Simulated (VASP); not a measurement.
Runs of VASP 6.6.1 on ZnS. The structure is that of space group F-43m (No. 216), or close to it. The cells are those of the table. 

```csv
task,cell,cutoff (eV),smearing,gap on the mesh (eV),pressure (GPa)
single point,"a = 3.849 Å, angles 60.0°, 2 atoms",520,gaussian 0.02 eV,(b),(a)
relaxation of cell and atoms,"relaxed to 7 GPa from a = 3.849 Å, angles 60.0°, 2 atoms",600,gaussian 0.01 eV,2.38,7.0
single point,"a = 3.823 Å, angles 60.0°, 2 atoms",520,gaussian 0.01 eV,2.11,1.6
relaxation of cell and atoms,"relaxed to 35 GPa from a = 3.630 Å, angles 60.0°, 2 atoms",600,gaussian 0.01 eV,2.72,35.0
```

Alike in all rows: level PBE; potentials or basis VASP PAW PBE potentials, release 64 (Zn, S); no spin polarisation; k mesh 10 × 10 × 10.

Problem. Estimate the missing entries.

Solution. (a) 0.2; (b) 2.02.

Caveats: the cell is relaxed towards a set pressure, so the run minimises the enthalpy, not the energy (at least some runs).

A k mesh can miss the band edges.

Wall-clock times with 2 atoms in the input: PBE single point (2 runs), 21 to 28 s each; PBE cell relaxation (2 runs), 1.8 to 2.5 min each. They ran on one MPI rank of Intel Xeon Platinum 8259CL (Skylake/Cascade Lake). Each time covers all that its run computed. The hosts were shared, so the times are rough.
